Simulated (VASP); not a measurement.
# HfC (Fm-3m) in VASP: notebook

HfC is run at these levels: PBE+D3(BJ), r2SCAN+rVV10; tasks: relaxation of cell and atoms, single point.

Program: VASP 6.6.1. These are calculated values, not measurements. Logs are shortened: lines on timing, memory, paths and dates and some standing lists are left out, and cuts for length are marked.

## Step 1: The cell of the first run

The structure is cubic, space group Fm-3m (No. 225). Conventional cell: a = 4.650 Å, b = 4.650 Å, c = 4.650 Å, α = 90.00°, β = 90.00°, γ = 90.00°. Hf (site symmetry m-3m) has 6 C at 2.33 Å within 3.1 Å. C (site symmetry m-3m) has 6 Hf at 2.33 Å within 3.1 Å.

## Step 2: Relaxation of cell and atoms, PBE+D3(BJ)

The input, INCAR:

```
SYSTEM = HfC
  PREC = Accurate
  ENCUT = 600
  EDIFF = 1E-7
  ISMEAR = 1
  SIGMA = 0.1
  LREAL = .FALSE.
  LASPH = .TRUE.
  NELM = 120
  ALGO = Normal
  ISIF = 3
  LWAVE = .FALSE.
  LCHARG = .FALSE.
  GGA = PE
  IVDW = 12
  IBRION = 2
  NSW = 80
  EDIFFG = -0.01
  GGA_COMPAT = .FALSE.
  NELMIN = 4
```

The input, KPOINTS:

```
regular mesh
0
G
  11 11 11
  0 0 0
```

The input, POSCAR:

```
HfC
1.0
    3.2880470000      0.0000000000      0.0000000000
    1.6440235000      2.8475322308      0.0000000000
    1.6440235000      0.9491774103      2.6846791334
Hf C
1 1
Direct
    0.5000000000      0.5000000000      0.5000000000
    0.0000000000      0.0000000000      0.0000000000
```

Potentials or basis: VASP PAW PBE potentials, release 64 (Hf_pv, C).

Started as:

```
$ cat potpaw_PBE.64/Hf_pv/POTCAR potpaw_PBE.64/C/POTCAR > POTCAR
$ mpirun -np 1 vasp_std > vasp.out
```

OUTCAR:

```text
SYSTEM = HfC
   PREC = Accurate
   ENCUT = 600
   EDIFF = 1E-7
   ISMEAR = 1
   LREAL = .FALSE.
   LASPH = .TRUE.
   NELM = 120
   ISIF = 3
   GGA = PE
   IVDW = 12
   IBRION = 2
   NSW = 80
   EDIFFG = -0.01
   NELMIN = 4
 IVDW          = 12

 ion  position               nearest neighbor table
   1  0.500  0.500  0.500-   2 2.33   2 2.33   2 2.33   2 2.33   2 2.33   2 2.33
   2  0.000  0.000  0.000-   1 2.33   1 2.33   1 2.33   1 2.33   1 2.33   1 2.33

  LATTYP: Found a face centered cubic cell.
 ALAT       =     4.6500006611

  Lattice vectors:

 A1 = (   3.2880470000,   0.0000000000,   0.0000000000)
 A2 = (   1.6440235000,   2.8475322308,   0.0000000000)
 A3 = (   1.6440235000,   0.9491774103,   2.6846791334)

Analysis of symmetry for initial positions (statically):
=====================================================================
 Subroutine PRICEL returns:
 Original cell was already a primitive cell.

 Routine SETGRP: Setting up the symmetry group for a
 face centered cubic supercell.

 Subroutine GETGRP returns: Found 48 space group operations
 (whereof 48 operations were pure point group operations)
 out of a pool of 48 trial point group operations.

The static configuration has the point symmetry O_h .

Analysis of symmetry for dynamics (positions and initial velocities):
=====================================================================
 Subroutine PRICEL returns:
 Original cell was already a primitive cell.

 Routine SETGRP: Setting up the symmetry group for a
 face centered cubic supercell.

 Subroutine GETGRP returns: Found 48 space group operations
 (whereof 48 operations were pure point group operations)
 out of a pool of 48 trial point group operations.

The dynamic configuration has the point symmetry O_h .

 Subroutine INISYM returns: Found 48 space group operations
 (whereof 48 operations are pure point group operations),
 and found     1 'primitive' translations

----------------------------------------------------------------------------------------

                                     Primitive cell

  volume of cell :      25.1362

  direct lattice vectors                    reciprocal lattice vectors
     3.288047000  0.000000000  0.000000000     0.304131906 -0.175590638 -0.124161331
     1.644023500  2.847532231  0.000000000     0.000000000  0.351181275 -0.124161331
     1.644023500  0.949177410  2.684679133     0.000000000  0.000000000  0.372483992

  length of vectors
     3.288047000  3.288047000  3.288047000     0.372483992  0.372483992  0.372483992

  position of ions in fractional coordinates (direct lattice)
     0.500000000  0.500000000  0.500000000
     0.000000000  0.000000000  0.000000000

  ion indices of the primitive-cell ions
   primitive index   ion index
                 1           1
                 2           2

----------------------------------------------------------------------------------------

 KPOINTS: regular mesh

Automatic generation of k-mesh.
 Grid dimensions read from file:
 generate k-points for:   11   11   11

 Generating k-lattice:

  Cartesian coordinates                     Fractional coordinates (reciprocal lattice)
     0.027648355 -0.015962785 -0.011287394     0.090909091  0.000000000 -0.000000000
     0.000000000  0.031925570 -0.011287394     0.000000000  0.090909091  0.000000000
     0.000000000  0.000000000  0.033862181     0.000000000  0.000000000  0.090909091

  Length of vectors
     0.033862181  0.033862181  0.033862181

  Shift w.r.t. Gamma in fractional coordinates (k-lattice)
     0.000000000  0.000000000  0.000000000

 Subroutine IBZKPT returns following result:
 ===========================================

 Found     56 irreducible k-points:

 Following reciprocal coordinates:
            Coordinates               Weight
  0.000000  0.000000  0.000000      1.000000
  0.090909 -0.000000  0.000000      8.000000
  0.181818 -0.000000 -0.000000      8.000000
  0.272727 -0.000000  0.000000      8.000000
  0.363636 -0.000000 -0.000000      8.000000
  0.454545  0.000000  0.000000      8.000000
[... 16 lines left out ...]
 -0.272727  0.181818  0.000000     24.000000
 -0.181818  0.181818  0.000000     12.000000
 [... further k-points ...]
   k-points           NKPTS =     56   k-points in BZ     NKDIM =     56   number of bands    NBANDS=     11
   number of dos      NEDOS =    301   number of ions     NIONS =      2
   total plane-waves  NPLWV =  21952
   dimension x,y,z NGX =    28 NGY =   28 NGZ =   28
   dimension x,y,z NGXF=    56 NGYF=   56 NGZF=   56
   ions per type =               1   1
   NGX,Y,Z   is equivalent  to a cutoff of  14.16, 14.16, 14.16 a.u.
   NGXF,Y,Z  is equivalent  to a cutoff of  28.31, 28.31, 28.31 a.u.
 SYSTEM =  HfC
   PREC   = accura    normal or accurate (medium, high low for compatibility)
   ISTART =      0    job   : 0-new  1-cont  2-samecut
   ICHARG =      2    charge: 1-file 2-atom 10-const
   ISPIN  =      1    spin polarized calculation?
   LNONCOLLINEAR =      F non collinear calculations
   LSORBIT =      F    spin-orbit coupling
   LASPH  =      T    aspherical Exc in radial PAW
   ENCUT  =  600.0 eV  44.10 Ry    6.64 a.u.   6.57  6.57  6.57*2*pi/ulx,y,z
   NELM   =    120;   NELMIN=  4; NELMDL= -5     # of ELM steps
   EDIFF  = 0.1E-06   stopping-criterion for ELM
   LREAL  =      F    real-space projection
   EDIFFG = -.1E-01   stopping-criterion for IOM
   NSW    =     80    number of steps for IOM
   IBRION =      2    ionic relax: 0-MD 1-quasi-New 2-CG
   NFREE  =      1    steps in history (QN), initial steepest desc. (CG)
   ISIF   =      3    stress and relaxation
   ISYM   =      2    0-nonsym 1-usesym 2-fastsym
   POTIM  = 0.5000    time-step for ionic-motion
   TEBEG  =    0.0;   TEEND  =   0.0 temperature during run
   PSTRESS=    0.0 pullay stress
   NELECT =      14.0000    total number of electrons
   NUPDOWN=      -1.0000    fix difference up-down
   EMIN   =  10.00;   EMAX   =-10.00  energy-range for DOS
   EFERMI =   0.00;   METHOD = LEGACY
   ISMEAR =     1;   SIGMA  =   0.10  broadening in eV -4-tet -1-fermi 0-gaus
   EFERMI_NEDOS =   21; number of points for ismear=-14 and -15
   IALGO  =     38    algorithm
   IMIX   =      4    mixing-type and parameters
     AMIX     =   0.40;   BMIX     =  1.00
     AMIX_MAG =   1.60;   BMIX_MAG =  1.00
  volume/ion in A,a.u.               =      12.57        84.81
  Fermi-wavevector in a.u.,A,eV,Ry     =   1.346949  2.545365 24.684665  1.814272
  Thomas-Fermi vector in A             =   2.474739
   LORBIT       =      0    0 simple, 1 ext, 2 COOP (PROOUT), +10 PAW based schemes
   GGA     = PE    functional components
   LHFCALC =     F    Hartree Fock is set to
   AEXX    =    0.0000 exact exchange contribution
   IVDW    =    12    specifies the selected vdW correction
   LEPSILON=     F    determine dielectric tensor
   LRPA    =     F    only Hartree local field effects (RPA)
 conjugate gradient relaxation of ions
 non-spin polarized calculation
 Methfessel and Paxton  Order N= 1 SIGMA  =   0.10
  energy-cutoff  :      600.00
  volume of cell :       25.14
 maximum number of plane-waves:       869
   NGX = 13   NGY = 13   NGZ = 13

--------------------------------------- Ionic step        1  -------------------------------------------

 number of electron      14.0000000 magnetization

 Free energy of the ion-electron system (eV)
  ---------------------------------------------------
  ext. energy  EPLUGINS =         0.00000000
  ---------------------------------------------------
  free energy    TOTEN  =       -21.04532567 eV

  energy without entropy =      -21.04479159  energy(sigma->0) =      -21.04514764

------------------------ aborting loop because EDIFF is reached ----------------------------------------

 Edisp (eV)   -0.71620

 E8    (eV) :    -0.3410

  FORCE on cell =-STRESS in cart. coord.  units (eV):
  Direction    XX          YY          ZZ          XY          YZ          ZX
  --------------------------------------------------------------------------------------
  -------------------------------------------------------------------------------------
  Total      -0.81980    -0.81980    -0.81980     0.00000    -0.00000     0.00000
  in kB     -52.25382   -52.25382   -52.25382     0.00000    -0.00000     0.00000
  external pressure =      -52.25 kB  Pullay stress =        0.00 kB
[... 61 lines left out ...]
  energy  without entropy=      -21.7420645462  energy(sigma->0) =      -21.74230113

--------------------------------------- Ionic step        3  -------------------------------------------

 number of electron      14.0000000 magnetization

 Free energy of the ion-electron system (eV)
  ---------------------------------------------------
  ext. energy  EPLUGINS =         0.00000000
  ---------------------------------------------------
  free energy    TOTEN  =       -21.03790225 eV

  energy without entropy =      -21.03732715  energy(sigma->0) =      -21.03771055

 E-fermi :   6.2132     XC(G=0): -12.3929

 val. band max:        6.0182361674   @ k =   0.4545   0.4545   0.0000
 cond. band min:       6.2457338235   @ k =   0.0909  -0.0000   0.0000
 fundamental gap:      0.2274976561
 Fermi energy:         6.2132168305

 k-point     1 :       0.0000    0.0000    0.0000
  band No.  band energies     occupation
      1     -23.3461      2.00000
      2     -23.3461      2.00000
      3     -23.3461      2.00000
      4      -6.2973      2.00000
      5       7.1344     -0.00000
      6       7.1344     -0.00000
      7       7.1344     -0.00000
      8       7.5187     -0.00000
      9       7.5187     -0.00000
     10       7.5187     -0.00000
     11       9.5796      0.00000
[... 309 lines left out ...]
 k-point    24 :      -0.1818    0.1818    0.0000
  band No.  band energies     occupation
      1     -23.7545      2.00000
      2     -23.5067      2.00000
      3     -23.3771      2.00000
      4      -4.3860      2.00000
      5       2.4450      2.00000
      6       3.8293      2.00000
      7       4.2124      2.00000
      8       8.8588      0.00000
      9       9.9692      0.00000
     10      11.0092      0.00000
     11      11.9455      0.00000

 [... further k-points ...]

------------------------ aborting loop because EDIFF is reached ----------------------------------------

 Edisp (eV)   -0.73270

 E8    (eV) :    -0.3490

  FORCE on cell =-STRESS in cart. coord.  units (eV):
  Direction    XX          YY          ZZ          XY          YZ          ZX
  --------------------------------------------------------------------------------------
  -------------------------------------------------------------------------------------
  Total      -0.00748    -0.00748    -0.00748     0.00000    -0.00000    -0.00000
  in kB      -0.48704    -0.48704    -0.48704     0.00000    -0.00000    -0.00000
  external pressure =       -0.49 kB  Pullay stress =        0.00 kB
[... 17 lines left out ...]
  FREE ENERGIE OF THE ION-ELECTRON SYSTEM (eV)
  ---------------------------------------------------
  free  energy   TOTEN  =       -21.7706070706 eV

  energy  without entropy=      -21.7700319745  energy(sigma->0) =      -21.77041537

 reached required accuracy - stopping structural energy minimisation
```

Run time: 46 s. Hardware: 1 thread of Intel Xeon 8481C, shared host; peak memory 0.19 GiB.

What came out:

| Property | Result |
| --- | --- |
| Free energy | -21.7706 eV |
| Relaxed volume | 12.30 Å³/atom |
| Relaxed cell | a = 3.264 Å, b = 3.264 Å, c = 3.264 Å, α = 60.00°, β = 60.00°, γ = 60.00° |
| Space group after relaxing (to 0.1 Å) | Fm-3m (No. 225) |
| Energy gained by relaxing | 4.5 meV/atom |
| Ionic steps | 3 |
| Pressure after relaxing | 0.0 GPa |
| Band gap on the k mesh | zero (bands 7 and 8 overlap by 1.44 eV) |
| Dispersion energy per atom | -0.366 eV |

Step by step:
```
step  energy change (eV)  largest force (eV/Å)  pressure (GPa)  volume (Å³)
   1              0.0000                0.0000           -5.23        25.14
   2              0.0191                0.0000           10.19        23.67
   3             -0.0091                0.0000           -0.05        24.60
```

Final structure:
```yaml
crystal:
  lattice:
    - [3.26431, 0.00000, 0.00000]
    - [1.63215, 2.82698, 0.00000]
    - [1.63215, 0.94233, 2.66530]
  atoms:
    - { symbol: Hf, position: [0.50000, 0.50000, 0.50000] }
    - { symbol: C, position: [0.00000, 0.00000, 0.00000] }
```

Caveat: spin-orbit coupling is left out, which moves the levels of the heavy elements.

(Continued in part 2 of 2.)

The gap in the log of VASP goes by the Fermi energy; the results here count the filled bands.